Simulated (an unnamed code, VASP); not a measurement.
# PtSe2S in VASP and in the unnamed code

The input INCAR:

```
SYSTEM = PtSe2S
ALGO = Normal
DIPOL = 0.5 0.5 0.298
EDIFF = 1E-6
ENCUT = 400
GGA = PE
GGA_COMPAT = .False.
IDIPOL = 3
ISIF = 2
ISMEAR = 0
ISPIN = 2
IVDW = 12
LASPH = .True.
LCHARG = .False.
LDIPOL = .True.
LMAXMIX = 4
LORBIT = 11
LREAL = .False.
LWAVE = .False.
MAGMOM = 0 0 0 2
NBANDS = 26
NELM = 200
NELMDL = -8
PREC = Accurate
SIGMA = 0.05
```

Contents of KPOINTS:

```
k-points
0
Gamma
  9 9 1
  0 0 0
```

POSCAR

```
PtSe2S
1.0
    3.7070357926      0.0000000000      0.0000000000
   -1.8535178963      3.2103871691      0.0000000000
    0.0000000000      0.0000000000     19.6490807299
Se Pt S
2 1 1
Direct
    0.6666666667      0.3333333333      0.2035718645
    0.3333333333      0.6666666667      0.3383914404
    0.0000000000      0.0000000000      0.2709816524
    0.8888888889      0.1111111111      0.3785968836
```

Input for the unnamed code:

```yaml
crystal:
  lattice:
    - [3.7070357926, 0.0, 0.0]
    - [-1.8535178963, 3.2103871691, 0.0]
    - [0.0, 0.0, 19.6490807299]
  atoms:
    - { symbol: Se, position: [0.6666666667, 0.3333333333, 0.2035718645] }
    - { symbol: Pt, position: [0.0, 0.0, 0.2709816524] }
    - { symbol: Se, position: [0.3333333333, 0.6666666667, 0.3383914404] }
    - { symbol: S, position: [0.8888888889, 0.1111111111, 0.3785968836], spin: 2.0 }
basis:
  ecutwfc: 420
kpoints:
  mp_grid: { grid: [9, 9, 1] }
hamiltonian:
  xc: pbe
  pseudopotentials: { kind: paw, paw: { folder: soft_1 } }
  dispersion: d3bj
scf:
  occupations: { method: gaussian, width: 0.05 }
output:
  forces: true
  eigenvalues: true
  populations: true
magnetization:
  spin_polarized: true
efield:
  axis: 3
  dipole_correction: true
  ramp_width: 0.04
```

Alike in both runs: task single point; functional PBE; dispersion D3(BJ); k mesh 9 × 9 × 1; occupations gaussian, width 0.05 eV; collinear spin.

```csv
,VASP,unnamed code
version,VASP 6.6.1,unnamed code
potentials or method,"VASP PAW PBE potentials, release 64 (Se, Pt, S)","scalar-relativistic, plane waves, PAW"
plane-wave cutoff (eV),400,420
valence electrons in the cell,28,56
```

```tsv
	VASP	unnamed code	unnamed code less VASP
gap on the k mesh at the Fermi level (eV)	none	none	-
rms of the force components (eV/Å)	2.378	2.377	-0.0013
net moment per atom (μB)	0.00	0.00	0.000
```

A gap of «none» marks a metal or a gap that the smearing closes. VASP's potentials hold 28 valence electrons a cell and the unnamed code's 56, so a difference there can come from the potentials and not from the codes. The unnamed code's warnings: seeded moment not kept.

Spin-orbit coupling is off throughout.

Cost of the runs:

|  | VASP | unnamed code |
| --- | --- | --- |
| wall time | not given | 15 s |
| run on | 1 core | 2 threads |
| processor | virtual AMD Turin | Intel Xeon 6975P-C (Granite Rapids) |
| launch command | `mpirun -np 1 vasp_std > vasp.out` | `dft run input.yaml --threads 2 --pin off --max-ram 6144MiB --backend cpu --events-out ev --progress --plain --runs-dir out` |

Each run was timed once on a host shared with other jobs, which can slow it. A run may also have computed things that aren't shown. The unnamed code was a development build.
